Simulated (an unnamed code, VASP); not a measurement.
## One calculation of Si3GeO8, two programs

```xyz
12
Lattice="5.3609 0.0000 0.0000 0.0000 5.3609 0.0000 0.0000 0.0000 7.6176" Properties=species:S:1:pos:R:3 pbc="T T T"
Si    0.0000    0.0000    0.0000
Si    2.6805    0.0000    1.8246
Si    0.0000    2.6805    5.7929
Ge    2.6805    2.6805    3.8088
O     4.0178    0.0000    0.9081
O     1.3041    2.6805    4.8475
O     2.6805    1.3041    2.7700
O     0.0000    4.0178    6.7094
O     2.6805    4.0569    2.7700
O     0.0000    1.3431    6.7094
O     1.3431    0.0000    0.9081
O     4.0569    2.6805    4.8475
```

Alike in both runs: functional PBE; k mesh 4 × 4 × 4; occupations gaussian, width 0.02 eV; no spin polarisation.

The unnamed code relaxed the structure, and its values are those at the end. VASP's run is a single point on that final structure, the one shown.

|  | VASP | unnamed code |
| --- | --- | --- |
| version | VASP 6.6.1 | unnamed code |
| potentials or method | VASP PAW PBE potentials, release 64 (Si, Ge_d, O_h) | scalar-relativistic, plane waves, PAW |
| plane-wave cutoff (eV) | 1340 | 420 |
| valence electrons in the cell | 74 | 74 |

The unnamed code gave:

- gap on the k mesh at the Fermi level (eV): 4.61
- least direct gap on the mesh (eV): 4.63
- pressure (GPa): 0.0
- rms of the force components (eV/Å): 0.001

Question: Estimate VASP's values.

Answer: gap on the k mesh at the Fermi level (eV): 4.61; least direct gap on the mesh (eV): 4.63; pressure (GPa): -0.3; rms of the force components (eV/Å): 0.032.

With one functional, cell and mesh, what is left measures potentials, basis and numerics. The unnamed code's warnings: xc potential rough in thin density.

Time and hardware:

- unnamed code: 29 s of wall time on 1 thread of an AMD EPYC 9R45 (Zen 5), started by `dft run input.yaml --threads 1 --pin off --max-ram 2560MiB --backend cpu --events-out ev --progress --plain --runs-dir out`.

Each run was timed once on a host shared with other jobs, which can slow it. The unnamed code's time covers its whole relaxation, of 4 steps. The unnamed code was a development build.
